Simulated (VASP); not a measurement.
## H: single point with PBEsol

H:

```
H
1.0
    -1.81574    1.75016    1.97600
     1.81574   -1.82953    2.04123
     1.81574    1.82953   -2.04123
H
2
Direct
  0.91212 0.91629 0.99583
  0.08788 0.08371 0.00417
```

This cell differs from its parent crystal: strained and its atoms moved.

```
Program                : VASP 6.6.1
Task                   : single point
Functional             : PBEsol
Potentials or basis    : VASP PAW PBE potentials, release 64 (H)
Cutoff                 : 500 eV
k mesh                 : 10 × 10 × 10
Occupations            : gaussian, width 0.02 eV
Spin                   : no spin polarisation
Dipole correction      : no
Further INCAR settings : ALGO = Normal; EDIFF = 1e-06; NBANDS = 8
```

```
Pressure               : 5.1 GPa
Largest force          : 3.864 eV/Å
Band gap on the k mesh : 9.60 eV (least direct gap 10.27 eV)
```

Forces in eV/Å, atoms in the order of the input:
```
H    0.000 -0.095 -3.863
H    0.000  0.095  3.863
```

Stress tensor (GPa, compression positive):
```
-0.17  0.00  0.00
 0.00 -0.16  0.41
 0.00  0.41 15.75
```

Levels at points of the mesh, in eV from the valence-band top:
```tsv
k point	band 1	band 2	band 3	band 4	band 5	band 6
(0.00, 0.00, 0.00)	-1.87	13.01	17.86	22.94	23.03	25.32
(0.50, 0.00, 0.00)	-0.55	9.76	16.41	18.87	19.22	22.01
(0.00, 0.50, 0.00)	-0.65	9.62	16.51	19.03	19.70	22.40
(0.50, 0.50, 0.00)	-0.56	10.83	15.15	16.19	19.57	20.54
(0.00, 0.50, 0.50)	-0.71	9.60	16.51	18.94	19.68	22.29
(0.50, 0.50, 0.50)	0.00	11.74	15.43	15.73	16.02	17.76
```

It took 23 s on 1 thread of Intel(R) Xeon(R) Processor (Emerald Rapids), on a shared host, peak memory 0.16 GiB.

Caveat: the cell differs from its parent crystal (strained and its atoms moved); the stress differs along the axes, from -0 to 16 GPa; this functional lacks dispersion, which holds the molecules together, so the pressure and a relaxed volume are unreliable; the PAW data sets were made with another functional, which shifts forces and pressure a little. A k mesh can miss the band edges.
